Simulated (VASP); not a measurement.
# Pb (Im-3m) in VASP: a series of runs

The runs below take Pb through relaxation of cell and atoms, with PBEsol.

Program: VASP 6.6.1. These are calculated values, not measurements. Logs are shortened: lines on timing, memory, paths and dates and some standing lists are left out, and cuts for length are marked.

**1. The cell of the first run**

The structure is cubic, space group Im-3m (No. 229). The conventional cell has a = 3.930 Å, b = 3.930 Å, c = 3.930 Å, α = 90.00°, β = 90.00°, γ = 90.00°. Pb (site symmetry m-3m) has 14 Pb at 3.40 to 3.93 Å within 4.5 Å.

This isn't the form of Pb at room conditions, which is fcc.

**2. Relaxation of cell and atoms, PBEsol, target pressure 10 GPa, at which the enthalpy is minimised**

Input file INCAR:

```
PREC = Accurate
ENCUT = 500
EDIFF = 1E-7
ISMEAR = 1
SIGMA = 0.1
LREAL = F
LASPH = T
NELM = 120
ALGO = Normal
ISIF = 3
LWAVE = F
LCHARG = F
GGA = PS
IBRION = 2
NSW = 50
EDIFFG = -0.03
PSTRESS = 100.0
GGA_COMPAT = F
NELMIN = 4
```

Input file KPOINTS:

```
regular mesh
0
Gamma
  7 7 7
```

Input file POSCAR:

```
Pb
1.0
   -1.9650000000      1.9650000000      1.9650000000
    1.9650000000     -1.9650000000      1.9650000000
    1.9650000000      1.9650000000     -1.9650000000
Pb
1
Direct
    0.0000000000      0.0000000000      0.0000000000
```

Potentials or basis: VASP PAW PBE potentials, release 64 (Pb_d).

Run with:

```
cat potpaw_PBE.64/Pb_d/POTCAR > POTCAR
mpirun -np 1 vasp_std > vasp.out
```

OUTCAR:

```text
PREC = Accurate
   ENCUT = 500
   EDIFF = 1E-7
   ISMEAR = 1
   LREAL = F
   LASPH = T
   NELM = 120
   ISIF = 3
   GGA = PS
   IBRION = 2
   NSW = 50
   EDIFFG = -0.03
   PSTRESS = 100.0
   NELMIN = 4

 ion  position               nearest neighbor table
   1  0.000  0.000  0.000-

  LATTYP: Found a body centered cubic cell.
 ALAT       =     3.9300000000

  Lattice vectors:

 A1 = (  -1.9650000000,   1.9650000000,   1.9650000000)
 A2 = (   1.9650000000,  -1.9650000000,   1.9650000000)
 A3 = (   1.9650000000,   1.9650000000,  -1.9650000000)

Analysis of symmetry for initial positions (statically):
=====================================================================
 Subroutine PRICEL returns:
 Original cell was already a primitive cell.

 Routine SETGRP: Setting up the symmetry group for a
 body centered cubic supercell.

 Subroutine GETGRP returns: Found 48 space group operations
 (whereof 48 operations were pure point group operations)
 out of a pool of 48 trial point group operations.

The static configuration has the point symmetry O_h .

Analysis of symmetry for dynamics (positions and initial velocities):
=====================================================================
 Subroutine PRICEL returns:
 Original cell was already a primitive cell.

 Routine SETGRP: Setting up the symmetry group for a
 body centered cubic supercell.

 Subroutine GETGRP returns: Found 48 space group operations
 (whereof 48 operations were pure point group operations)
 out of a pool of 48 trial point group operations.

The dynamic configuration has the point symmetry O_h .

 Subroutine INISYM returns: Found 48 space group operations
 (whereof 48 operations are pure point group operations),
 and found     1 'primitive' translations

----------------------------------------------------------------------------------------

                                     Primitive cell

  volume of cell :      30.3492

  direct lattice vectors                    reciprocal lattice vectors
    -1.965000000  1.965000000  1.965000000     0.000000000  0.254452926  0.254452926
     1.965000000 -1.965000000  1.965000000     0.254452926  0.000000000  0.254452926
     1.965000000  1.965000000 -1.965000000     0.254452926  0.254452926  0.000000000

  length of vectors
     3.403479837  3.403479837  3.403479837     0.359850779  0.359850779  0.359850779

  position of ions in fractional coordinates (direct lattice)
     0.000000000  0.000000000  0.000000000

  ion indices of the primitive-cell ions
[... 78 lines left out ...]
   TEBEG  =    0.0;   TEEND  =   0.0 temperature during run
   PSTRESS=  100.0 pullay stress
   NELECT =      14.0000    total number of electrons
   NUPDOWN=      -1.0000    fix difference up-down
   EMIN   =  10.00;   EMAX   =-10.00  energy-range for DOS
   EFERMI =   0.00;   METHOD = LEGACY
   ISMEAR =     1;   SIGMA  =   0.10  broadening in eV -4-tet -1-fermi 0-gaus
   EFERMI_NEDOS =   21; number of points for ismear=-14 and -15
   IALGO  =     38    algorithm
   IMIX   =      4    mixing-type and parameters
     AMIX     =   0.40;   BMIX     =  1.00
     AMIX_MAG =   1.60;   BMIX_MAG =  1.00
  volume/ion in A,a.u.               =      30.35       204.81
  Fermi-wavevector in a.u.,A,eV,Ry     =   1.264935  2.390381 21.770154  1.600061
  Thomas-Fermi vector in A             =   2.398215
   LORBIT       =      0    0 simple, 1 ext, 2 COOP (PROOUT), +10 PAW based schemes
   GGA     = PS    functional components
   LHFCALC =     F    Hartree Fock is set to
   AEXX    =    0.0000 exact exchange contribution
   IVDW    =     0    specifies the selected vdW correction
   LEPSILON=     F    determine dielectric tensor
   LRPA    =     F    only Hartree local field effects (RPA)
 conjugate gradient relaxation of ions
 non-spin polarized calculation
 Methfessel and Paxton  Order N= 1 SIGMA  =   0.10
  energy-cutoff  :      500.00
  volume of cell :       30.35
 maximum number of plane-waves:       784
 NGX is ok and might be reduce to    28

--------------------------------------- Ionic step        1  -------------------------------------------

 number of electron      14.0000004 magnetization

 Free energy of the ion-electron system (eV)
  ---------------------------------------------------
  ext. energy  EPLUGINS =         0.00000000
  ---------------------------------------------------
  free energy    TOTEN  =        -3.98715353 eV

  energy without entropy =       -3.98663595  energy(sigma->0) =       -3.98698100

------------------------ aborting loop because EDIFF is reached ----------------------------------------

  FORCE on cell =-STRESS in cart. coord.  units (eV):
  Direction    XX          YY          ZZ          XY          YZ          ZX
  --------------------------------------------------------------------------------------
  -------------------------------------------------------------------------------------
  Total       -0.2585407     -0.2585407     -0.2585407     -0.0000000     -0.0000000      0.0000000
  in kB      -13.6487159    -13.6487159    -13.6487159     -0.0000000     -0.0000000      0.0000000
  external PRESSURE =    -113.6487159 kB  Pullay stress =     100.0000000 kB
[... 24 lines left out ...]
--------------------------------------- Ionic step        2  -------------------------------------------

 number of electron      13.9999999 magnetization

 E-fermi :  11.9944     XC(G=0): -12.0252

 val. band max:       11.2821490397   @ k =   0.1429   0.1429   0.1429
 cond. band min:      12.0209927519   @ k =   0.2857   0.1429   0.1429
 fundamental gap:      0.7388437122
 Fermi energy:        11.9944392217

 k-point     1 :       0.0000    0.0000    0.0000
  band No.  band energies     occupation
      1      -6.1468      2.00000
      2      -6.1468      2.00000
      3      -6.1468      2.00000
      4      -5.5693      2.00000
      5      -5.5693      2.00000
      6      -3.0688      2.00000
      7      22.5481      0.00000
      8      22.5481      0.00000
      9      22.5481      0.00000
     10      22.8156      0.00000
     11      22.8156      0.00000
[... 337 lines left out ...]
--------------------------------------- Ionic step        4  -------------------------------------------

 number of electron      13.9999999 magnetization

 Free energy of the ion-electron system (eV)
  ---------------------------------------------------
  ext. energy  EPLUGINS =         0.00000000
  ---------------------------------------------------
  free energy    TOTEN  =        -3.88849995 eV

  energy without entropy =       -3.88801012  energy(sigma->0) =       -3.88833667

 E-fermi :   9.4215     XC(G=0): -11.1630

 val. band max:        9.3886226569   @ k =   0.2857   0.0000   0.0000
 cond. band min:       9.6291479191   @ k =   0.2857   0.1429   0.1429
 fundamental gap:      0.2405252622
 Fermi energy:         9.4215323722

 k-point     1 :       0.0000    0.0000    0.0000
  band No.  band energies     occupation
      1      -8.1402      2.00000
      2      -8.1402      2.00000
      3      -8.1402      2.00000
      4      -7.7607      2.00000
      5      -7.7607      2.00000
      6      -3.9105      2.00000
      7      18.3527      0.00000
      8      18.3527      0.00000
      9      18.3527      0.00000
     10      20.4149      0.00000
     11      20.4149      0.00000
[... 296 lines left out ...]
  energy  without entropy=       -3.8880101169  energy(sigma->0) =       -3.88833667

  enthalpy is  TOTEN    =        -2.2838069915 eV   P V=        1.6046929569

 reached required accuracy - stopping structural energy minimisation
```

It took 23 s on 1 thread of Intel Xeon Platinum 8375C at 2.90GHz (Ice Lake), shared host; peak memory 0.16 GiB.

Results:

```yaml
Free_energy: -3.8885 eV
Relaxed_volume: 25.71 Å³/atom
Relaxed_cell: a = 3.220 Å, b = 3.220 Å, c = 3.220 Å, α = 109.47°, β = 109.47°, γ = 109.47°
Space_group_after_relaxing_to_0.1_Å: Im-3m (No. 229)
Energy_change_on_relaxing_the_run_minimises_the_enthalpy: +98.7 meV/atom
Ionic_steps: 4
Pressure_after_relaxing: 9.9 GPa
Band_gap_on_the_k_mesh: zero (bands 7 and 8 overlap by 11.36 eV)
```

The path:
```
step  energy change (eV)  largest force (eV/Å)  pressure (GPa)  volume (Å³)
   1              0.0000                0.0000           -1.36        30.35
   2              0.5690                0.0000           31.79        21.84
   3              0.0916                0.0000            9.47        25.83
   4              0.0987                0.0000            9.91        25.71
```

Final structure:
```
Pb
1.0
    -1.85929    1.85929    1.85929
     1.85929   -1.85929    1.85929
     1.85929    1.85929   -1.85929
Pb
1
Cartesian
  1.8593 1.8593 1.8593
```

Caveat: the cell is relaxed towards a set pressure, so the run minimises the enthalpy, not the energy; the volume moved by over 15 % at a fixed basis, so the end points are rough; the PAW data sets were made with another functional, which shifts forces and pressure a little; spin-orbit coupling is left out, which moves the levels of the heavy elements.

**3. Relaxation of cell and atoms, PBEsol, target pressure 20 GPa, at which the enthalpy is minimised**

Input file INCAR:

```
PREC     = Accurate       # precision mode
ENCUT    = 500            # plane-wave cutoff, eV
EDIFF    = 1E-7           # SCF threshold, eV
ISMEAR   = 1              # smearing method
SIGMA    = 0.1            # smearing width, eV
LREAL    = F              # projectors in reciprocal space
LASPH    = T              # aspherical terms in the spheres
NELM     = 120            # most SCF steps
ALGO     = Normal         # electronic algorithm
ISIF     = 3              # what is computed and relaxed
LWAVE    = F              # write WAVECAR
LCHARG   = F              # write CHGCAR
GGA      = PS             # functional
IBRION   = 2              # ionic algorithm
NSW      = 50             # ionic steps
EDIFFG   = -0.03          # ionic threshold
PSTRESS  = 200.0        
GGA_COMPAT= F            
NELMIN   = 4
```

KPOINTS is that of step 2.

POSCAR is that of step 2.

Potentials or basis: VASP PAW PBE potentials, release 64 (Pb_d).

Run with:

```
cat potpaw_PBE.64/Pb_d/POTCAR > POTCAR
mpirun -np 1 vasp_std > vasp.out
```

OUTCAR:

```text
PREC = Accurate
   ENCUT = 500
   EDIFF = 1E-7
   ISMEAR = 1
   LREAL = F
   LASPH = T
   NELM = 120
   ISIF = 3
   GGA = PS
   IBRION = 2
   NSW = 50
   EDIFFG = -0.03
   PSTRESS = 200.0
   NELMIN = 4

 ion  position               nearest neighbor table
   1  0.000  0.000  0.000-

  LATTYP: Found a body centered cubic cell.
 ALAT       =     3.9300000000

  Lattice vectors:

 A1 = (  -1.9650000000,   1.9650000000,   1.9650000000)
 A2 = (   1.9650000000,  -1.9650000000,   1.9650000000)
 A3 = (   1.9650000000,   1.9650000000,  -1.9650000000)

Analysis of symmetry for initial positions (statically):
=====================================================================
 Subroutine PRICEL returns:
 Original cell was already a primitive cell.

 Routine SETGRP: Setting up the symmetry group for a
 body centered cubic supercell.

 Subroutine GETGRP returns: Found 48 space group operations
 (whereof 48 operations were pure point group operations)
 out of a pool of 48 trial point group operations.

The static configuration has the point symmetry O_h .

Analysis of symmetry for dynamics (positions and initial velocities):
=====================================================================
 Subroutine PRICEL returns:
 Original cell was already a primitive cell.

 Routine SETGRP: Setting up the symmetry group for a
 body centered cubic supercell.

 Subroutine GETGRP returns: Found 48 space group operations
 (whereof 48 operations were pure point group operations)
 out of a pool of 48 trial point group operations.

The dynamic configuration has the point symmetry O_h .

 Subroutine INISYM returns: Found 48 space group operations
 (whereof 48 operations are pure point group operations),
 and found     1 'primitive' translations

----------------------------------------------------------------------------------------

                                     Primitive cell

  volume of cell :      30.3492
[... 87 lines left out ...]
   NFREE  =      1    steps in history (QN), initial steepest desc. (CG)
   ISIF   =      3    stress and relaxation
   ISYM   =      2    0-nonsym 1-usesym 2-fastsym
   POTIM  = 0.5000    time-step for ionic-motion
   TEBEG  =    0.0;   TEEND  =   0.0 temperature during run
   PSTRESS=  200.0 pullay stress
   NELECT =      14.0000    total number of electrons
   NUPDOWN=      -1.0000    fix difference up-down
   EMIN   =  10.00;   EMAX   =-10.00  energy-range for DOS
   EFERMI =   0.00;   METHOD = LEGACY
   ISMEAR =     1;   SIGMA  =   0.10  broadening in eV -4-tet -1-fermi 0-gaus
   EFERMI_NEDOS =   21; number of points for ismear=-14 and -15
   IALGO  =     38    algorithm
   IMIX   =      4    mixing-type and parameters
     AMIX     =   0.40;   BMIX     =  1.00
     AMIX_MAG =   1.60;   BMIX_MAG =  1.00
  volume/ion in A,a.u.               =      30.35       204.81
  Fermi-wavevector in a.u.,A,eV,Ry     =   1.264935  2.390381 21.770154  1.600061
  Thomas-Fermi vector in A             =   2.398215
   LORBIT       =      0    0 simple, 1 ext, 2 COOP (PROOUT), +10 PAW based schemes
   GGA     = PS    functional components
   LHFCALC =     F    Hartree Fock is set to
   AEXX    =    0.0000 exact exchange contribution
   IVDW    =     0    specifies the selected vdW correction
   LEPSILON=     F    determine dielectric tensor
   LRPA    =     F    only Hartree local field effects (RPA)
 conjugate gradient relaxation of ions
 non-spin polarized calculation
 Methfessel and Paxton  Order N= 1 SIGMA  =   0.10
  energy-cutoff  :      500.00
  volume of cell :       30.35
 maximum number of plane-waves:       784
 NGX is ok and might be reduce to    28

--------------------------------------- Ionic step        1  -------------------------------------------

 number of electron      14.0000004 magnetization

 Free energy of the ion-electron system (eV)
  ---------------------------------------------------
  ext. energy  EPLUGINS =         0.00000000
  ---------------------------------------------------
  free energy    TOTEN  =        -3.98715353 eV

  energy without entropy =       -3.98663595  energy(sigma->0) =       -3.98698100

 E-fermi :   7.1639     XC(G=0): -10.3408

 val. band max:        7.1334080843   @ k =   0.2857   0.0000   0.0000
 cond. band min:       7.3998603067   @ k =  -0.2857   0.2857   0.1429
 fundamental gap:      0.2664522224
 Fermi energy:         7.1639323022

 k-point     1 :       0.0000    0.0000    0.0000
  band No.  band energies     occupation
      1      -9.9627      2.00000
      2      -9.9627      2.00000
      3      -9.9627      2.00000
      4      -9.7221      2.00000
      5      -9.7221      2.00000
      6      -4.6760      2.00000
      7      14.7212      0.00000
      8      14.7212      0.00000
      9      14.7212      0.00000
     10      18.1982      0.00000
     11      18.1982      0.00000
[... 411 lines left out ...]
--------------------------------------- Ionic step        5  -------------------------------------------

 number of electron      14.0000002 magnetization

 Free energy of the ion-electron system (eV)
  ---------------------------------------------------
  ext. energy  EPLUGINS =         0.00000000
  ---------------------------------------------------
  free energy    TOTEN  =        -3.69298769 eV

  energy without entropy =       -3.69266360  energy(sigma->0) =       -3.69287966

 E-fermi :  10.7730     XC(G=0): -11.6164

 val. band max:       10.7432209444   @ k =   0.2857   0.0000   0.0000
 cond. band min:      10.8536242199   @ k =   0.2857   0.1429   0.1429
 fundamental gap:      0.1104032755
 Fermi energy:        10.7729566552

 k-point     1 :       0.0000    0.0000    0.0000
  band No.  band energies     occupation
      1      -7.0992      2.00000
      2      -7.0992      2.00000
      3      -7.0992      2.00000
      4      -6.6227      2.00000
      5      -6.6227      2.00000
      6      -3.4732      2.00000
      7      20.5119      0.00000
      8      20.5119      0.00000
      9      20.5119      0.00000
     10      21.6691      0.00000
     11      21.6691      0.00000
[... 296 lines left out ...]
  energy  without entropy=       -3.6926635999  energy(sigma->0) =       -3.69287966

  enthalpy is  TOTEN    =        -0.7513448745 eV   P V=        2.9416428201

 reached required accuracy - stopping structural energy minimisation
```

Wall time 29 s (1 thread of Intel Xeon Platinum 8375C at 2.90GHz (Ice Lake), shared host); peak memory 0.16 GiB.

Results:

* Free energy: -3.6930 eV
* Relaxed volume: 23.57 Å³/atom
* Relaxed cell: a = 3.128 Å, b = 3.128 Å, c = 3.128 Å, α = 109.47°, β = 109.47°, γ = 109.47°
* Space group after relaxing (to 0.1 Å): Im-3m (No. 229)
* Energy change on relaxing (the run minimises the enthalpy): +294.2 meV/atom
* Ionic steps: 5
* Pressure after relaxing: 20.0 GPa
* Band gap on the k mesh: zero (bands 7 and 8 overlap by 12.54 eV)

Step by step:
```
step  energy change (eV)  largest force (eV/Å)  pressure (GPa)  volume (Å³)
   1              0.0000                0.0000           -1.36        30.35
   2              3.3802                0.0000          144.83        15.82
   3              0.2224                0.0000           16.61        24.19
   4              0.2642                0.0000           18.62        23.81
   5              0.2942                0.0000           20.00        23.57
```

Final structure:
```
Pb
1.0
    -1.80608    1.80608    1.80608
     1.80608   -1.80608    1.80608
     1.80608    1.80608   -1.80608
Pb
1
Direct
  0.00000 0.00000 0.00000
```

Caveat: the cell is relaxed towards a set pressure, so the run minimises the enthalpy, not the energy; the volume moved by over 15 % at a fixed basis, so the end points are rough; the PAW data sets were made with another functional, which shifts forces and pressure a little; spin-orbit coupling is left out, which moves the levels of the heavy elements.

The gap in the log of VASP goes by the Fermi energy; the results here count the filled bands.